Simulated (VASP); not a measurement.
A run of VASP 6.6.1 is set up as follows.

INCAR

```
PREC = Accurate
ENCUT = 600
EDIFF = 1E-6
ISMEAR = -1
SIGMA = 0.01
LREAL = Auto
LASPH = True
NELM = 120
ALGO = Normal
ISIF = 2
LWAVE = False
LCHARG = False
GGA = PE
NBANDS = 86
GGA_COMPAT = False
```

File KPOINTS:

```
Automatic mesh
0
Gamma
  1 1 1
  0.25 0.25 0.25
```

Contents of POSCAR:

```
MgO
1.0
   -4.2536075190      4.2536075190      4.2536075190
    4.2536075190     -4.2536075190      4.2536075190
    4.2536075190      4.2536075190     -4.2536075190
Mg O
16 16
Direct
    0.0000000000      0.0000000000      0.0000000000
    0.0000000000      0.2500000000      0.7500000000
    0.0000000000      0.5000000000      0.5000000000
    0.0000000000      0.7500000000      0.2500000000
    0.2500000000      0.0000000000      0.7500000000
    0.2500000000      0.2500000000      0.5000000000
    0.2500000000      0.5000000000      0.2500000000
    0.2500000000      0.7500000000      0.0000000000
    0.5000000000      0.0000000000      0.5000000000
    0.5000000000      0.2500000000      0.2500000000
    0.5000000000      0.5000000000      0.0000000000
    0.5000000000      0.7500000000      0.7500000000
    0.7500000000      0.0000000000      0.2500000000
    0.7500000000      0.2500000000      0.0000000000
    0.7500000000      0.5000000000      0.7500000000
    0.7500000000      0.7500000000      0.5000000000
    0.0000000000      0.0000000000      0.5000000000
    0.0000000000      0.2500000000      0.2500000000
    0.0000000000      0.5000000000      0.0000000000
    0.0000000000      0.7500000000      0.7500000000
    0.2500000000      0.0000000000      0.2500000000
    0.2500000000      0.2500000000      0.0000000000
    0.2500000000      0.5000000000      0.7500000000
    0.2500000000      0.7500000000      0.5000000000
    0.5000000000      0.0000000000      0.0000000000
    0.5000000000      0.2500000000      0.7500000000
    0.5000000000      0.5000000000      0.5000000000
    0.5000000000      0.7500000000      0.2500000000
    0.7500000000      0.0000000000      0.7500000000
    0.7500000000      0.2500000000      0.5000000000
    0.7500000000      0.5000000000      0.2500000000
    0.7500000000      0.7500000000      0.0000000000
```

Potentials or basis: VASP PAW PBE potentials, release 64 (Mg, O).

Command:

```console
$ cat potpaw_PBE.64/Mg/POTCAR potpaw_PBE.64/O/POTCAR > POTCAR
$ mpirun -np 1 vasp_std > vasp.out
```

Q: What does it give for the band gap on the k mesh?

A: 7.14 eV.

Q: Estimate the pressure.

A: -0.9 GPa.

Caveat: the k points lie up to 1.04 Å⁻¹ apart; a shifted mesh leaves out Γ, where band edges can lie. A k mesh can miss the band edges.

The PBE single point behind this (32 atoms in its input) took 75 s of wall time on one MPI rank of Intel Xeon (Emerald Rapids). The host was shared, so the time is rough.
